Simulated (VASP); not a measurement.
Wanted: the native input for a VASP 6.6.1 run.

- Task: single point
- Functional: r2SCAN
- Potentials or basis: VASP PAW PBE potentials, release 64 (Ni)
- Cutoff: 580 eV
- k mesh: 11 × 11 × 1, shifted
- Occupations: gaussian, width 0.1 eV
- Spin: collinear spin, ferromagnetic start
- Starting moments: [0.75, 0.75, 0.75] μB
- Dipole correction: yes
- Further INCAR settings: ALGO = Normal; EDIFF = 1e-06; NBANDS = 26

The system is Ni, a slab with vacuum.

```
Ni
1.0
     2.48823    0.00000    0.00000
     0.00000    2.48823    0.00000
     0.00000    0.00000   17.51889
Ni
3
Direct
  0.50000 0.50000 0.39957
  0.00000 0.00000 0.49688
  0.50000 0.50000 0.59418
```

These files were run (other wordings do the same):

POSCAR

```
Ni
1.0
    2.4882329014      0.0000000000      0.0000000000
    0.0000000000      2.4882329014      0.0000000000
    0.0000000000      0.0000000000     17.5188927154
Ni
3
Direct
    0.5000000000      0.5000000000      0.3995686322
    0.0000000000      0.0000000000      0.4968770590
    0.5000000000      0.5000000000      0.5941836895
```

INCAR.step1

```
SYSTEM = Ni
ALGO = Normal
DIPOL = 0.5 0.5 0.497
EDIFF = 1E-5
ENCUT = 580
GGA = PE
GGA_COMPAT = .False.
IDIPOL = 3
ISMEAR = 0
ISPIN = 2
LASPH = .True.
LCHARG = .False.
LDIPOL = .True.
LMAXMIX = 4
LREAL = .False.
LWAVE = .True.
MAGMOM = 0.75 0.75 0.75
NBANDS = 26
NELM = 200
NELMDL = -8
PREC = Accurate
SIGMA = 0.1
```

INCAR.step2

```
SYSTEM = Ni
ALGO = Normal
DIPOL = 0.5 0.5 0.497
EDIFF = 1E-6
ENCUT = 580
GGA_COMPAT = .False.
IDIPOL = 3
ISIF = 2
ISMEAR = 0
ISPIN = 2
ISTART = 1
LASPH = .True.
LCHARG = .True.
LDIPOL = .True.
LELF = .True.
LMAXMIX = 4
LMIXTAU = .True.
LORBIT = 11
LREAL = .False.
LVACPOTAV = .True.
LVHAR = .True.
LWAVE = .False.
MAGMOM = 0.75 0.75 0.75
METAGGA = R2SCAN
NBANDS = 26
NELM = 200
PREC = Accurate
SIGMA = 0.1
```

KPOINTS

```
Automatic mesh
0
Gamma
  11 11 1
  0.5 0.5 0
```

Potentials or basis: VASP PAW PBE potentials, release 64 (Ni).

Run with:

```console
$ cat potpaw_PBE.64/Ni/POTCAR > POTCAR
$ cp INCAR.step1 INCAR
$ mpirun -np 1 vasp_std > vasp.out
$ cp INCAR.step2 INCAR
$ mpirun -np 1 vasp_std > vasp.out
```

It gave:

The largest force is 0.246 eV/Å and the net moment is 2.35 μB per cell. The site moments are Ni +0.84, +0.77 (each value once) μB and the valence electrons inside the program's atomic spheres are Ni 9.18, 9.38 (each value once).

Caveat: the PAW data sets were made with another functional, which shifts forces and pressure a little.

It took 18 min on 1 thread of Oxide Virtual Turin-like Processor, with other jobs on the host, peak memory 0.3 GiB.
